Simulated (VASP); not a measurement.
Input of a VASP 6.6.1 run:

File INCAR:

```
SYSTEM = CdSe
PREC = Accurate
ENCUT = 400
EDIFF = 1E-8
ISMEAR = -1
SIGMA = 0.03
LREAL = .FALSE.
LASPH = .TRUE.
NELM = 120
ALGO = Normal
ISIF = 2
LWAVE = .FALSE.
LCHARG = .FALSE.
GGA = PS
LEFG = .TRUE.
NBANDS = 16
GGA_COMPAT = .FALSE.
```

File KPOINTS:

```
Automatic mesh
0
G
  7 7 7
  0 0 0
```

POSCAR

```
CdSe
1.0
    0.0000000000      3.0702711986      3.0702711986
    3.0702711986      0.0000000000      3.0702711986
    3.0702711986      3.0702711986      0.0000000000
Cd Se
1 1
Direct
   -0.1350000000      0.0450000000      0.0450000000
    0.3850000000      0.2050000000      0.2050000000
```

Potentials or basis: VASP PAW PBE potentials, release 64 (Cd, Se).

Launch:

```sh
$ cat potpaw_PBE.64/Cd/POTCAR potpaw_PBE.64/Se/POTCAR > POTCAR
$ mpirun -np 1 vasp_std > vasp.out
```

Q: What does it give for the band gap on the k mesh?

A: 0.67 eV.

Q: Predict the pressure.

A: 58.7 GPa.

Q: What does it give for the largest force?

A: 40.697 eV/Å.

Electric field gradients, principal values (V/Å²):
| atom | least | middle | greatest (by size) |
| --- | --- | --- | --- |
| 1 Cd | 173.996 | 174.001 | -347.997 |
| 2 Se | 19.157 | 19.158 | -38.315 |

Caveat: the cell differs from its parent crystal (shortest bond scaled by 0.64); atoms lie so close that the PAW spheres overlap strongly, which falsifies energies and pressures; the cell stands under pressure; semilocal functionals underestimate gaps, and a narrow one can read as zero; without QUAD_EFG the Cq values of the log hold for a quadrupole moment of 1 mb, not for the nuclei; the PAW data sets were made with another functional, which shifts forces and pressure a little.

Cost: the VASP run behind this (2 atoms in its input) took 23 s on one MPI rank of AMD EPYC 7R13 (Zen 3). The host was shared with other jobs.
